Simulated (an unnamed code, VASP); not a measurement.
Al2Cu: VASP beside the unnamed code

POSCAR

```
Al2Cu
1.0
   -2.9988978291      2.9988978291      2.3927372905
    2.9988978291     -2.9988978291      2.3927372905
    2.9988978291      2.9988978291     -2.3927372905
Al Cu
4 2
Direct
    0.8413930800      0.6586069200      0.5000000000
    0.6586069200      0.1586069200      0.8172138300
    0.3413930800      0.8413930800      0.1827861700
    0.1586069200      0.3413930800      0.5000000000
    0.2500000000      0.2500000000      0.0000000000
    0.7500000000      0.7500000000      0.0000000000
```

File INCAR.step1:

```
  ALGO = Normal
  EDIFF = 1E-4
  ENCUT = 520
  GGA = PE
  ISMEAR = 0
  LASPH = T
  LCHARG = F
  LREAL = F
  LWAVE = T
  NBANDS = 26
  NELM = 60
  PREC = Accurate
  SIGMA = 0.1
```

The input INCAR.step2:

```
  ALGO = Normal
  EDIFF = 1E-6
  ENCUT = 520
  ISIF = 2
  ISMEAR = 0
  ISTART = 1
  LASPH = T
  LCHARG = F
  LMIXTAU = T
  LREAL = F
  LWAVE = F
  METAGGA = R2SCAN
  NBANDS = 26
  NELM = 60
  PREC = Accurate
  SIGMA = 0.1
```

KPOINTS

```
k-points
0
Gamma
  6 6 6
```

Input for the unnamed code:

```yaml
crystal:
  lattice:
    - [-2.9988978291, 2.9988978291, 2.3927372905]
    - [2.9988978291, -2.9988978291, 2.3927372905]
    - [2.9988978291, 2.9988978291, -2.3927372905]
  atoms:
    - { symbol: Al, position: [0.84139308, 0.65860692, 0.5] }
    - { symbol: Al, position: [0.65860692, 0.15860692, 0.81721383] }
    - { symbol: Al, position: [0.34139308, 0.84139308, 0.18278617] }
    - { symbol: Al, position: [0.15860692, 0.34139308, 0.5] }
    - { symbol: Cu, position: [0.25, 0.25, 0.0] }
    - { symbol: Cu, position: [0.75, 0.75, 0.0] }
basis:
  ecutwfc: 500
kpoints:
  mp_grid: { grid: [6, 6, 6] }
hamiltonian:
  xc: r2scan
scf:
  occupations: { method: gaussian, width: 0.1 }
  lower_state_search: "off"
output:
  forces: true
  stress: true
  eigenvalues: true
```

Alike in both runs: task single point; functional r2SCAN; k mesh 6 × 6 × 6; occupations gaussian, width 0.1 eV; no spin polarisation.

|  | VASP | unnamed code |
| --- | --- | --- |
| version | VASP 6.6.1 | unnamed code |
| potentials or method | VASP PAW PBE potentials, release 64 (Al, Cu) | scalar-relativistic, plane waves, PAW |
| plane-wave cutoff (eV) | 520 | 500 |
| valence electrons in the cell | 34 | 50 |

The unnamed code gave:

| Quantity | Value |
| --- | --- |
| gap on the k mesh at the Fermi level (eV) | none |
| pressure (GPa) | 0.4 |
| traceless stress, the component that is largest in VASP (GPa) | 2.12 |
| rms of the force components (eV/Å) | 0.023 |

Problem. Which values does VASP return?

Solution. gap on the k mesh at the Fermi level (eV): none; pressure (GPa): 0.2; traceless stress, the component that is largest in VASP (GPa): 2.16; rms of the force components (eV/Å): 0.020.

VASP's potentials were made for PBE, not for r2SCAN. Atom by atom the forces differ by 0.003 eV/Å (rms over components). A gap of «none» marks a metal or a gap that the smearing closes. VASP's potentials hold 34 valence electrons a cell and the unnamed code's 50, so a difference there can come from the potentials and not from the codes.

Time and hardware:

|  | VASP | unnamed code |
| --- | --- | --- |
| wall time | not given | 6.2 s |
| run on | 1 core | 1 thread |
| processor | Intel Xeon 6975P-C (Granite Rapids) | Intel Xeon 6975P-C (Granite Rapids) |
| launch command | `mpirun -np 1 vasp_std > vasp.out` | `dft run input.yaml --threads 1 --pin off --max-ram 2560MiB --backend cpu --events-out ev --progress --plain --runs-dir out` |

Each run was timed once on a shared host, so it is rough. A time includes anything else that the run computed. The unnamed code was a development build. These times show the scale of the cost.
